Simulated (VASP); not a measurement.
Input of a VASP 6.6.1 run:

The input INCAR:

```
SYSTEM = NbH
ALGO = Normal
EDIFF = 1E-7
EDIFFG = -0.02
ENCUT = 500
GGA = PS
GGA_COMPAT = .False.
IBRION = 2
ISIF = 8
ISMEAR = -1
LASPH = .True.
LCHARG = .False.
LREAL = .False.
LWAVE = .False.
NELM = 120
NELMIN = 4
NSW = 60
PREC = Accurate
SIGMA = 0.02
```

KPOINTS

```
k-points
0
Gamma
  7 7 4
  0 0 0
```

The input POSCAR:

```
NbH
1.0
    1.8453665700     -2.3932005300      0.0000000000
    1.8453665700      2.3932005300      0.0000000000
    0.0000000000      0.0000000000      4.8042291500
Nb H
2 2
Direct
    0.7500000000      0.2500000000      0.2688388800
    0.2500000000      0.7500000000      0.7311611200
    0.2500000000      0.2500000000      0.0000000000
    0.7500000000      0.7500000000      0.0000000000
```

Potentials or basis: VASP PAW PBE potentials, release 64 (Nb_sv, H).

The run is started by

```console
$ cat potpaw_PBE.64/Nb_sv/POTCAR potpaw_PBE.64/H/POTCAR > POTCAR
$ mpirun -np 1 vasp_std > vasp.out
```

(1) What does it give for the band gap on the k mesh?

(2) What does it give for the relaxed volume?

Answers

(1) zero (bands 14 and 15 overlap by 2.41 eV).

(2) 10.20 Å³/atom.

Caveat: the PAW data sets were made with another functional, which shifts forces and pressure a little.

Cost: the PBEsol cell relaxation behind this (4 atoms in its input) took 81 s (wall time) on one MPI rank of Intel Xeon 8481C. The host was shared with other jobs, which can slow a run.
